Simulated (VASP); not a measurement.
Set up this calculation in VASP 6.6.1, as the native input.

- Task: single point
- Functional: LDA
- Potentials or basis: VASP PAW LDA potentials, release 64 (Sc_sv)
- Cutoff: 520 eV
- k mesh: 10 × 10 × 14, shifted
- Occupations: tetrahedron
- Spin: collinear spin, zero start
- Starting moments: [0.0, 0.0, 0.0] μB
- Dipole correction: no
- Further INCAR settings: ALGO = Normal; EDIFF = 1e-06; NBANDS = 28

The structure of Sc lies in POSCAR:

```
Sc
1.0
    4.2877108539     -2.4766800509      0.0023256888
    4.2877108539      2.4766800509      0.0023256888
   -0.0017095812      0.0000000000      3.1536607257
Sc
3
Direct
    0.3333167670      0.3333167670      0.9999999853
    0.0000000000      0.0000000000      0.5000000000
    0.6666832330      0.6666832330      0.0000000147
```

This isn't the form of Sc at room conditions, which is hcp.

The input as run:

INCAR

```
PREC     = Accurate       # precision mode
ENCUT    = 520            # plane-wave cutoff, eV
EDIFF    = 1E-6           # SCF threshold, eV
ISMEAR   = -5             # smearing method
SIGMA    = 0.1            # smearing width, eV
LREAL    = F              # projectors in reciprocal space
LASPH    = T              # aspherical terms in the spheres
NELM     = 150            # most SCF steps
ALGO     = Normal         # electronic algorithm
ISIF     = 2              # what is computed and relaxed
LWAVE    = F              # write WAVECAR
LCHARG   = T              # write CHGCAR
ISPIN    = 2              # spin polarisation
MAGMOM   = 0 0 0          # initial moments
LORBIT   = 11             # projections on sites
LMAXMIX  = 4              # l up to which the mixer works
GGA      = CA             # functional
LELF     = T              # ELF
LVHAR    = T            
NBANDS   = 28             # bands
```

KPOINTS

```
Automatic mesh
0
Gamma
  10 10 14
  0.5 0.5 0.5
```

Potentials or basis: VASP PAW LDA potentials, release 64 (Sc_sv).

Run with:

```sh
$ cat potpaw_LDA.64/Sc_sv/POTCAR > POTCAR
$ mpirun -np 1 vasp_std > vasp.out
```

Results of the run:

```json
{
 "Pressure": "0.0 GPa",
 "Net moment": "0.00 μB per cell",
 "Valence electrons inside the program's atomic spheres": "Sc 9.55, 9.45 (each value once)"
}
```

Caveat: no moment was typed at the start, so none could form; tetrahedron occupations give inexact forces and stress in metals.

Run time: 14 min on 1 thread of Intel(R) Xeon(R) 6975P-C (Granite Rapids) (shared host), peak memory 0.56 GiB.
